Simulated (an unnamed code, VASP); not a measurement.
**Two plane-wave programs on AlCl**

POSCAR

```
AlCl
1.0
    0.0000000000      2.8486347600      2.8486347600
    2.8486347600      0.0000000000      2.8486347600
    2.8486347600      2.8486347600      0.0000000000
Al Cl
1 1
Direct
    0.5000000000      0.5000000000      0.5000000000
    0.0000000000      0.0000000000      0.0000000000
```

The input INCAR.step1:

```
SYSTEM = AlCl
PREC = Accurate ; ENCUT = 400
EDIFF = 1E-5 ; ISMEAR = -1
SIGMA = 0.05 ; LREAL = .FALSE.
LASPH = .TRUE. ; NELM = 120
ALGO = Normal ; ISIF = 2
LWAVE = .TRUE. ; NBANDS = 12
GGA = PE ; GGA_COMPAT = .FALSE.
```

The input INCAR.step2:

```
SYSTEM = AlCl
PREC = Accurate ; ENCUT = 400
EDIFF = 1E-6 ; ISMEAR = -1
SIGMA = 0.05 ; LREAL = .FALSE.
LASPH = .TRUE. ; NELM = 120
ALGO = Normal ; ISIF = 2
LWAVE = .FALSE. ; LCHARG = .TRUE.
GGA = PS ; LHFCALC = .TRUE.
AEXX = 0.25 ; PRECFOCK = Normal
LELF = .TRUE. ; LVHAR = .TRUE.
NBANDS = 12 ; ISTART = 1
GGA_COMPAT = .FALSE.
```

Contents of KPOINTS:

```
Automatic mesh
0
G
  4 4 4
  0 0 0
```

The input input:

```
crystal:
  lattice:
    - [0.0, 2.84863476, 2.84863476]
    - [2.84863476, 0.0, 2.84863476]
    - [2.84863476, 2.84863476, 0.0]
  atoms:
    - { symbol: Al, position: [0.5, 0.5, 0.5] }
    - { symbol: Cl, position: [0.0, 0.0, 0.0] }
hamiltonian:
  xc: { exchange: pbesol, correlation: pbesol, exx: { coeff: 0.25 } }
  pseudopotentials: { kind: paw }
kpoints:
  mp_grid: { grid: [4, 4, 4] }
  band_path:
    path:
      - [[0.0, 0.0, 0.0], [0.5, 0.0, 0.5], [0.5, 0.25, 0.75], [0.375, 0.375, 0.75], [0.0, 0.0, 0.0], [0.5, 0.5, 0.5], [0.625, 0.25, 0.625], [0.5, 0.25, 0.75], [0.5, 0.5, 0.5], [0.375, 0.375, 0.75]]
      - [[0.625, 0.25, 0.625], [0.5, 0.0, 0.5]]
    npoints: 4
scf:
  occupations: { method: fermi_dirac, width: 0.05 }
  n_extra_bands: 6
output:
  forces: true
  stress: true
  eigenvalues: true
  fatbands: false
  write_density: true
  write_potential: true
  elf: true
  volumetric_format: npy
```

Alike in both runs: functional PBEsol-based global hybrid with 25 % exact exchange with a share of 0.25 of exact exchange; k mesh 4 × 4 × 4; occupations fermi-dirac, width 0.05 eV; no spin polarisation.

|  | VASP | unnamed code |
| --- | --- | --- |
| version | VASP 6.6.1 | unnamed code |
| potentials or method | VASP PAW PBE potentials, release 64 (Al, Cl) | unnamed-code PAW |
| plane-wave cutoff (eV) | 400 | 420 |
| valence electrons in the cell | 10 | 10 |
| task | single point | band structure |

VASP gave:

```
pressure (GPa) : 2.8
```

Question: Which values does the unnamed code return?

Answer: Pressure (GPa): 3.0.

VASP's potentials were made for PBE, not for PBEsol-based global hybrid with 25 % exact exchange. With one functional, cell and mesh, what is left measures potentials, basis and numerics.

The k mesh is coarse, so the values compare programs but aren't converged.

How long it took:

|  | VASP | unnamed code |
| --- | --- | --- |
| wall time | not given | 24 s |
| run on | 1 core | 2 threads |
| processor | Intel Xeon 8481C | AMD EPYC 7R13 (Zen 3) |
| GPUs | none | 1 NVIDIA H100 GPU |
| launch command | `mpirun -np 1 vasp_std > vasp.out` | not recorded |

Each run was timed once on a shared host, so it is rough. A run may also have computed things that aren't shown. The unnamed code was a development build.
